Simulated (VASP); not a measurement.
Runs of VASP 6.6.1 on CaF2. The structure is that of space group Fm-3m (No. 225), or close to it. The cells are those of the table. 

```csv
cell,gap on the mesh (eV),pressure (GPa)
"a = 3.852, b = 3.852, c = 3.833 Å, angles 60.2, 60.2, 59.7°, 3 atoms",7.15,-0.6
"a = 3.795, b = 3.795, c = 3.833 Å, angles 59.7, 59.7, 60.7°, 3 atoms",7.25,2.2
"a = 3.814, b = 3.814, c = 3.833 Å, angles 59.8, 59.8, 60.3°, 3 atoms",(b),(a)
"a = 3.776, b = 3.776, c = 3.833 Å, angles 59.5, 59.5, 61.0°, 3 atoms",7.26,3.2
"a = 3.891, b = 3.891, c = 3.833 Å, angles 60.5, 60.5, 59.0°, 3 atoms",6.98,-2.2
```

Alike in all rows: task single point; level PBEsol; potentials or basis VASP PAW PBE potentials, release 64 (Ca_sv, F); no spin polarisation; k mesh 8 × 8 × 8; cutoff (eV) 600; smearing gaussian 0.05 eV.

Problem. Fill in the values left out.

Solution. (a) 1.2; (b) 7.24.

Caveats: the PAW data sets were made with another functional, which shifts forces and pressure a little; the cell stands under pressure (at least some runs).

A k mesh can miss the band edges.

Timing: 5 timed runs behind this (PBEsol single point; inputs of 3 atoms) took 41 to 53 s of wall time each (median 49 s), on one MPI rank of Intel Xeon Platinum 8259CL (Skylake/Cascade Lake). Launch command: `mpirun -np 1 vasp_std > vasp.out`. The hosts were shared, so the times are rough.
